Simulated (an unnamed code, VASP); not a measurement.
Si in VASP and in the unnamed code

The input INCAR:

```
SYSTEM = Si
PREC = Accurate
ENCUT = 520
EDIFF = 1E-6
ISMEAR = -1
SIGMA = 0.05
LREAL = .FALSE.
LASPH = .TRUE.
NELM = 100
ALGO = Normal
ISIF = 2
LWAVE = .FALSE.
LCHARG = .FALSE.
NBANDS = 11
```

The input KPOINTS:

```
regular mesh
0
G
  16 16 16
  0 0 0
```

The input POSCAR:

```
Si
1.0
   -2.2510000000      2.3685000000      1.3005000000
    2.2510000000     -2.3685000000      1.3005000000
    2.2510000000      2.3685000000     -1.3005000000
Si
2
Direct
    0.8070000000      0.5570000000      0.2500000000
    0.1930000000      0.4430000000      0.7500000000
```

Input for the unnamed code:

```yaml
crystal:
  lattice:
    - [-2.251, 2.3685, 1.3005]
    - [2.251, -2.3685, 1.3005]
    - [2.251, 2.3685, -1.3005]
  atoms:
    - { symbol: Si, position: [0.807, 0.557, 0.25] }
    - { symbol: Si, position: [0.193, 0.443, 0.75] }
kpoints:
  mp_grid: { grid: [16, 16, 16] }
  band_path:
    path:
      - [0.0, 0.0, 0.0]
      - [0.5, -0.5, 0.5]
      - [0.4758105458, -0.4758105458, 0.5241894542]
      - [-0.4758105458, 0.4758105458, 0.4758105458]
      - [0.0, 0.0, 0.0]
      - [0.3253726776, 0.3253726776, -0.3253726776]
      - [0.6746273224, -0.3253726776, 0.3253726776]
      - [0.5, -0.5, 0.5]
      - [0.0, 0.0, 0.0]
    npoints: 5
scf:
  occupations: { method: fermi_dirac, width: 0.05 }
hamiltonian:
  xc: lda
  pseudopotentials: { kind: all_electron, lapw: { basis_error: 0.0005 } }
output:
  forces: true
  stress: true
  eigenvalues: true
```

Change from the starting cell: zz strain of +2 %.

Alike in both runs: task single point; functional LDA; k mesh 16 × 16 × 16; occupations fermi-dirac, width 0.05 eV; no spin polarisation.

|  | VASP | unnamed code |
| --- | --- | --- |
| version | VASP 6.6.1 | unnamed code |
| potentials or method | VASP PAW LDA potentials, release 64 (Si), cutoff 520 eV | all-electron LAPW, scalar-relativistic |

|  | VASP | unnamed code | unnamed code less VASP |
| --- | --- | --- | --- |
| pressure (GPa) | 8.1 | 8.0 | -0.14 |
| traceless stress, the component that is largest in VASP (GPa) | 3.11 | 3.06 | -0.050 |
| rms of the force components (eV/Å) | 0.023 | 0.023 | +0.0001 |

LDA's correlation is that of Perdew and Zunger in VASP and of Perdew and Wang (1992) in the unnamed code. Atom by atom the forces differ by 0.000 eV/Å (rms over components). The unnamed code ran all-electron here, and VASP with PAW potentials.

Cost of the runs:

- unnamed code: 25 s of wall time on 1 thread of an Intel Xeon 6975P-C (Granite Rapids), started by `dft run input.yaml --threads 1 --pin off --max-ram 3072MiB --backend cpu --events-out ev --progress --plain --runs-dir out`.

Each run was timed once on a host shared with other jobs, which can slow it. A run may also have computed things that aren't shown. The unnamed code was a development build. These times show the scale of the cost.
